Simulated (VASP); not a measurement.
Ga, 1 atom in the cell. It takes space group Im-3m (No. 229, cubic). Conventional cell: a = 3.309 Å, b = 3.309 Å, c = 3.309 Å, α = 90.00°, β = 90.00°, γ = 90.00°. Within 3.8 Å of Ga (site symmetry m-3m) lie 14 Ga at 2.87 to 3.31 Å. This isn't the form of Ga at room conditions, which is orthorhombic.

```yaml
Program: VASP 6.6.1
Task: single point
Functional: r2SCAN
Potentials_or_basis: VASP PAW PBE potentials, release 64 (Ga_d)
Cutoff: 550 eV
k_mesh: 18 × 18 × 18
Occupations: gaussian, width 0.05 eV
Spin: no spin polarisation
Dipole_correction: no
Further_INCAR_settings: ALGO = Normal; EDIFF = 1e-06; NBANDS = 12
```

Potentials or basis: VASP PAW PBE potentials, release 64 (Ga_d).

The run is started by

```console
$ cat potpaw_PBE.64/Ga_d/POTCAR > POTCAR
$ cp INCAR.step1 INCAR
$ mpirun -np 1 vasp_std > vasp.out
$ cp INCAR.step2 INCAR
$ mpirun -np 1 vasp_std > vasp.out
```

Hardware: 1 thread of Intel Xeon 8481C, with other jobs on the host.

Q: Estimate the wall time of this run.

A: Run time: 2.5 min on 1 thread of Intel Xeon 8481C, with other jobs on the host, peak memory 0.18 GiB. Counts: k points 195.
